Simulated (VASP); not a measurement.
# Hf2Si (Cmmm) in VASP: single point with PBE

Aim: the single point of Hf2Si with PBE.

All numbers are computed with VASP 6.6.1; they aren't measurements. Logs are shortened: lines on timing, memory, paths and dates and some standing lists are left out, and cuts for length are marked.

**1. The cell of the first run**

It takes space group Cmmm (No. 65, orthorhombic). Conventional cell: a = 5.483 Å, b = 15.801 Å, c = 2.941 Å, α = 90.00°, β = 90.00°, γ = 90.00°. Within 3.6 Å of Hf (site symmetry 2mm) lie 2 Si at 2.72 Å and 6 Hf at 2.73 to 3.20 Å. Within 3.5 Å of Hf (site symmetry m2m) lie 3 Si at 2.66 to 2.79 Å and 6 Hf at 2.94 to 3.47 Å. Si (site symmetry m2m) has 5 Hf at 2.66 to 2.79 Å and 2 Si at 2.94 Å within 3.5 Å.

The cell was generated, and may not be a known phase.

**2. Single point, PBE**

Contents of INCAR:

```
SYSTEM = Hf2Si
PREC = Accurate
ENCUT = 500
EDIFF = 1E-6
ISMEAR = 0
SIGMA = 0.1
LREAL = .False.
LASPH = .True.
NELM = 120
ALGO = Normal
ISIF = 2
LWAVE = .False.
LCHARG = .False.
GGA = PE
NBANDS = 33
GGA_COMPAT = .False.
```

Contents of KPOINTS:

```
regular mesh
0
Gamma
  8 8 12
  0 0 0
```

Contents of POSCAR:

```
Hf2Si
1.0
    2.7413768294     -7.9006239309      0.0000000000
    2.7413768294      7.9006239309      0.0000000000
    0.0000000000      0.0000000000      2.9411525668
Hf Si
4 2
Direct
    0.7509754508      0.7509754508      0.0000000000
    0.2490245492      0.2490245492      0.0000000000
    0.6827276344      0.3172723656      0.0000000000
    0.3172723656      0.6827276344      0.0000000000
    0.8508256042      0.1491743958      0.0000000000
    0.1491743958      0.8508256042      0.0000000000
```

Potentials or basis: VASP PAW PBE potentials, release 64 (Hf_pv, Si).

Command:

```sh
$ cat potpaw_PBE.64/Hf_pv/POTCAR potpaw_PBE.64/Si/POTCAR > POTCAR
$ mpirun -np 1 vasp_std > vasp.out
```

OUTCAR:

```text
SYSTEM = Hf2Si
   PREC = Accurate
   ENCUT = 500
   EDIFF = 1E-6
   ISMEAR = 0
   LREAL = .False.
   LASPH = .True.
   NELM = 120
   ISIF = 2
   GGA = PE

 ion  position               nearest neighbor table
   1  0.751  0.751  0.000-   5 2.72   6 2.72   2 2.73   2 2.75   4 3.20   3 3.20
   2  0.249  0.249  0.000-   5 2.72   6 2.72   1 2.73   1 2.75   3 3.20   4 3.20
   3  0.683  0.317  0.000-   5 2.66   6 2.79   6 2.79   1 3.20   2 3.20   4 3.47   4 3.47
   4  0.317  0.683  0.000-   6 2.66   5 2.79   5 2.79   1 3.20   2 3.20   3 3.47   3 3.47
   5  0.851  0.149  0.000-   3 2.66   2 2.72   1 2.72   4 2.79   4 2.79
   6  0.149  0.851  0.000-   4 2.66   2 2.72   1 2.72   3 2.79   3 2.79

  LATTYP: Found a base centered orthorhombic cell.
 ALAT       =     5.4827536588
 B/A-ratio  =     2.8819912119
 C/A-ratio  =     0.5364371172

  Lattice vectors:

 A1 = (   2.7413768294,  -7.9006239309,   0.0000000000)
 A2 = (   2.7413768294,   7.9006239309,   0.0000000000)
 A3 = (   0.0000000000,   0.0000000000,   2.9411525668)

Analysis of symmetry for initial positions (statically):
=====================================================================
 Subroutine PRICEL returns:
 Original cell was already a primitive cell.

 Routine SETGRP: Setting up the symmetry group for a
 base centered orthorhombic supercell.

 Subroutine GETGRP returns: Found  8 space group operations
 (whereof  8 operations were pure point group operations)
 out of a pool of  8 trial point group operations.

The static configuration has the point symmetry D_2h.

Analysis of symmetry for dynamics (positions and initial velocities):
=====================================================================
 Subroutine PRICEL returns:
 Original cell was already a primitive cell.

 Routine SETGRP: Setting up the symmetry group for a
 base centered orthorhombic supercell.

 Subroutine GETGRP returns: Found  8 space group operations
 (whereof  8 operations were pure point group operations)
 out of a pool of  8 trial point group operations.

The dynamic configuration has the point symmetry D_2h.

 Subroutine INISYM returns: Found  8 space group operations
 (whereof  8 operations are pure point group operations),
 and found     1 'primitive' translations

----------------------------------------------------------------------------------------

                                     Primitive cell

  volume of cell :     127.4024

  direct lattice vectors                    reciprocal lattice vectors
     2.741376829 -7.900623931  0.000000000     0.182390102 -0.063286141  0.000000000
     2.741376829  7.900623931  0.000000000     0.182390102  0.063286141  0.000000000
     0.000000000  0.000000000  2.941152567     0.000000000  0.000000000  0.340002763

  length of vectors
     8.362715194  8.362715194  2.941152567     0.193057725  0.193057725  0.340002763

  position of ions in fractional coordinates (direct lattice)
     0.750975451  0.750975451  0.000000000
     0.249024549  0.249024549  0.000000000
     0.682727634  0.317272366  0.000000000
     0.317272366  0.682727634  0.000000000
     0.850825604  0.149174396  0.000000000
     0.149174396  0.850825604  0.000000000

  ion indices of the primitive-cell ions
   primitive index   ion index
                 1           1
                 2           2
                 3           3
                 4           4
                 5           5
                 6           6

----------------------------------------------------------------------------------------

 KPOINTS: regular mesh

Automatic generation of k-mesh.
 Grid dimensions read from file:
 generate k-points for:    8    8   12

 Generating k-lattice:

  Cartesian coordinates                     Fractional coordinates (reciprocal lattice)
     0.022798763 -0.007910768  0.000000000     0.125000000 -0.000000000  0.000000000
     0.022798763  0.007910768  0.000000000    -0.000000000  0.125000000  0.000000000
     0.000000000  0.000000000  0.028333564     0.000000000  0.000000000  0.083333333

  Length of vectors
     0.024132216  0.024132216  0.028333564

  Shift w.r.t. Gamma in fractional coordinates (k-lattice)
     0.000000000  0.000000000  0.000000000

 Subroutine IBZKPT returns following result:
 ===========================================

 Found    147 irreducible k-points:

 Following reciprocal coordinates:
            Coordinates               Weight
  0.000000  0.000000  0.000000      1.000000
  0.125000  0.000000  0.000000      4.000000
  0.250000  0.000000  0.000000      4.000000
  0.375000  0.000000  0.000000      4.000000
  0.500000  0.000000  0.000000      2.000000
  0.125000  0.125000  0.000000      2.000000
[... 16 lines left out ...]
  0.125000  0.000000  0.083333      8.000000
  0.250000  0.000000  0.083333      8.000000
 [... further k-points ...]
   k-points           NKPTS =    147   k-points in BZ     NKDIM =    147   number of bands    NBANDS=     33
   number of dos      NEDOS =    301   number of ions     NIONS =      6
   total plane-waves  NPLWV =  98304
   dimension x,y,z NGX =    64 NGY =   64 NGZ =   24
   dimension x,y,z NGXF=   128 NGYF=  128 NGZF=   48
   ions per type =               4   2
   NGX,Y,Z   is equivalent  to a cutoff of  12.72, 12.72, 13.57 a.u.
   NGXF,Y,Z  is equivalent  to a cutoff of  25.45, 25.45, 27.13 a.u.
 SYSTEM =  Hf2Si
   PREC   = accura    normal or accurate (medium, high low for compatibility)
   ISTART =      0    job   : 0-new  1-cont  2-samecut
   ICHARG =      2    charge: 1-file 2-atom 10-const
   ISPIN  =      1    spin polarized calculation?
   LNONCOLLINEAR =      F non collinear calculations
   LSORBIT =      F    spin-orbit coupling
   LASPH  =      T    aspherical Exc in radial PAW
   ENCUT  =  500.0 eV  36.75 Ry    6.06 a.u.  15.25 15.25  5.36*2*pi/ulx,y,z
   NELM   =    120;   NELMIN=  2; NELMDL= -5     # of ELM steps
   EDIFF  = 0.1E-05   stopping-criterion for ELM
   LREAL  =      F    real-space projection
   EDIFFG = 0.1E-04   stopping-criterion for IOM
   NSW    =      0    number of steps for IOM
   IBRION =     -1    ionic relax: 0-MD 1-quasi-New 2-CG
   NFREE  =      0    steps in history (QN), initial steepest desc. (CG)
   ISIF   =      2    stress and relaxation
   ISYM   =      2    0-nonsym 1-usesym 2-fastsym
   POTIM  = 0.5000    time-step for ionic-motion
   TEBEG  =    0.0;   TEEND  =   0.0 temperature during run
   PSTRESS=    0.0 pullay stress
   NELECT =      48.0000    total number of electrons
   NUPDOWN=      -1.0000    fix difference up-down
   EMIN   =  10.00;   EMAX   =-10.00  energy-range for DOS
   EFERMI =   0.00;   METHOD = LEGACY
   ISMEAR =     0;   SIGMA  =   0.10  broadening in eV -4-tet -1-fermi 0-gaus
   EFERMI_NEDOS =   21; number of points for ismear=-14 and -15
   IALGO  =     38    algorithm
   IMIX   =      4    mixing-type and parameters
     AMIX     =   0.40;   BMIX     =  1.00
     AMIX_MAG =   1.60;   BMIX_MAG =  1.00
  volume/ion in A,a.u.               =      21.23       143.29
  Fermi-wavevector in a.u.,A,eV,Ry     =   1.182395  2.234403 19.021742  1.398059
  Thomas-Fermi vector in A             =   2.318650
   LORBIT       =      0    0 simple, 1 ext, 2 COOP (PROOUT), +10 PAW based schemes
   GGA     = PE    functional components
   LHFCALC =     F    Hartree Fock is set to
   AEXX    =    0.0000 exact exchange contribution
   IVDW    =     0    specifies the selected vdW correction
   LEPSILON=     F    determine dielectric tensor
   LRPA    =     F    only Hartree local field effects (RPA)
 non-spin polarized calculation
 Gauss-broadening in eV      SIGMA  =   0.10
  energy-cutoff  :      500.00
  volume of cell :      127.40
 maximum number of plane-waves:      3257
 NGX is ok and might be reduce to    64
   NGX = 31   NGY = 31   NGZ = 11

 number of electron      48.0000002 magnetization

 Free energy of the ion-electron system (eV)
  ---------------------------------------------------
  ext. energy  EPLUGINS =         0.00000000
  ---------------------------------------------------
  free energy    TOTEN  =       -49.37769451 eV

  energy without entropy =      -49.35272900  energy(sigma->0) =      -49.36521175

 E-fermi :   5.1848     XC(G=0): -10.8415

 val. band max:        5.1838713620   @ k =   0.5000   0.0000   0.4167
 cond. band min:       5.1852727690   @ k =   0.1250   0.1250   0.4167
 fundamental gap:      0.0014014070
 Fermi energy:         5.1848444362

 k-point     1 :       0.0000    0.0000    0.0000
  band No.  band energies     occupation
      1     -25.8826      2.00000
      2     -25.5221      2.00000
      3     -25.4686      2.00000
      4     -25.4208      2.00000
      5     -25.4011      2.00000
      6     -25.0891      2.00000
[... 25 lines left out ...]
     32       9.0161      0.00000
     33       9.2676      0.00000

 k-point     2 :       0.1250    0.0000    0.0000
  band No.  band energies     occupation
      1     -25.8312      2.00000
      2     -25.5256      2.00000
      3     -25.4638      2.00000
      4     -25.4290      2.00000
      5     -25.3903      2.00000
      6     -25.0888      2.00000
[... 25 lines left out ...]
     32       9.0720      0.00000
     33       9.3218      0.00000

 k-point     3 :       0.2500    0.0000    0.0000
  band No.  band energies     occupation
      1     -25.6855      2.00000
      2     -25.5278      2.00000
      3     -25.4671      2.00000
      4     -25.4284      2.00000
      5     -25.3744      2.00000
      6     -25.0849      2.00000
[... 25 lines left out ...]
     32       9.0799      0.00000
     33       9.2674      0.00000

 k-point     4 :       0.3750    0.0000    0.0000
  band No.  band energies     occupation
      1     -25.5264      2.00000
      2     -25.5070      2.00000
      3     -25.4546      2.00000
      4     -25.4196      2.00000
      5     -25.3418      2.00000
      6     -25.0743      2.00000
[... 25 lines left out ...]
     32       8.9586      0.00000
     33       9.3351      0.00000

 k-point     5 :       0.5000    0.0000    0.0000
  band No.  band energies     occupation
      1     -25.5122      2.00000
      2     -25.5087      2.00000
      3     -25.4159      2.00000
      4     -25.4005      2.00000
      5     -25.1727      2.00000
      6     -25.0912      2.00000
[... 604 lines left out ...]
 k-point    22 :       0.0000    0.0000    0.0833
  band No.  band energies     occupation
      1     -25.8748      2.00000
      2     -25.5157      2.00000
      3     -25.4619      2.00000
      4     -25.4147      2.00000
      5     -25.3953      2.00000
      6     -25.0833      2.00000
[... 25 lines left out ...]
     32       8.8925      0.00000
     33       8.9396      0.00000

 k-point    23 :       0.1250    0.0000    0.0833
  band No.  band energies     occupation
      1     -25.8234      2.00000
      2     -25.5191      2.00000
      3     -25.4573      2.00000
      4     -25.4229      2.00000
      5     -25.3845      2.00000
      6     -25.0830      2.00000
[... 25 lines left out ...]
     32       8.9733      0.00000
     33       9.2887      0.00000

 k-point    24 :       0.2500    0.0000    0.0833
  band No.  band energies     occupation
      1     -25.6781      2.00000
      2     -25.5212      2.00000
      3     -25.4607      2.00000
      4     -25.4222      2.00000
      5     -25.3686      2.00000
      6     -25.0790      2.00000
[... 25 lines left out ...]
     32       8.6862      0.00000
     33       9.1541      0.00000

 [... further k-points ...]

------------------------ aborting loop because EDIFF is reached ----------------------------------------

  FORCE on cell =-STRESS in cart. coord.  units (eV):
  Direction    XX          YY          ZZ          XY          YZ          ZX
  --------------------------------------------------------------------------------------
  -------------------------------------------------------------------------------------
  Total       -0.2153166     -0.0732821     -0.1645938      0.0000000      0.0000000      0.0000000
  in kB       -2.7077616     -0.9215756     -2.0698855      0.0000000      0.0000000      0.0000000
  external PRESSURE =      -1.8997409 kB  Pullay stress =       0.0000000 kB

 VOLUME and BASIS-vectors are now :
 -----------------------------------------------------------------------------
  energy-cutoff  :      500.00
  volume of cell :      127.40
      direct lattice vectors                 reciprocal lattice vectors
     2.741376829 -7.900623931  0.000000000     0.182390102 -0.063286141  0.000000000
     2.741376829  7.900623931  0.000000000     0.182390102  0.063286141  0.000000000
     0.000000000  0.000000000  2.941152567     0.000000000  0.000000000  0.340002763

 POSITION                                       TOTAL-FORCE (eV/Angst)
 -----------------------------------------------------------------------------------
      4.11741      0.00000      0.00000         0.016078      0.000000      0.000000
      1.36534      0.00000      0.00000        -0.016078      0.000000      0.000000
      2.74138     -2.88732      0.00000         0.000000      0.004804      0.000000
      2.74138      2.88732      0.00000         0.000000     -0.004804      0.000000
      2.74138     -5.54348      0.00000         0.000000      0.002837      0.000000
      2.74138      5.54348      0.00000         0.000000     -0.002837     -0.000000
 -----------------------------------------------------------------------------------
    total drift:                                0.000000      0.000000      0.000000

  FREE ENERGIE OF THE ION-ELECTRON SYSTEM (eV)
  ---------------------------------------------------
  free  energy   TOTEN  =       -49.3776945074 eV

  energy  without entropy=      -49.3527290010  energy(sigma->0) =      -49.36521175
```

It took 17 min on 1 thread of Oxide Virtual Turin-like, shared host; peak memory 0.59 GiB.

Results:

- Free energy: -49.3777 eV
- Pressure: -0.2 GPa
- Largest force: 0.016 eV/Å
- Band gap on the k mesh: zero (bands 24 and 25 overlap by 1.15 eV)

Forces in eV/Å, atoms in the order of the input:
```
Hf   0.016  0.000  0.000
Hf  -0.016  0.000  0.000
Hf   0.000  0.005  0.000
Hf   0.000 -0.005  0.000
Si   0.000  0.003  0.000
Si   0.000 -0.003  0.000
```

Caveat: spin-orbit coupling is left out, which moves the levels of the heavy elements.
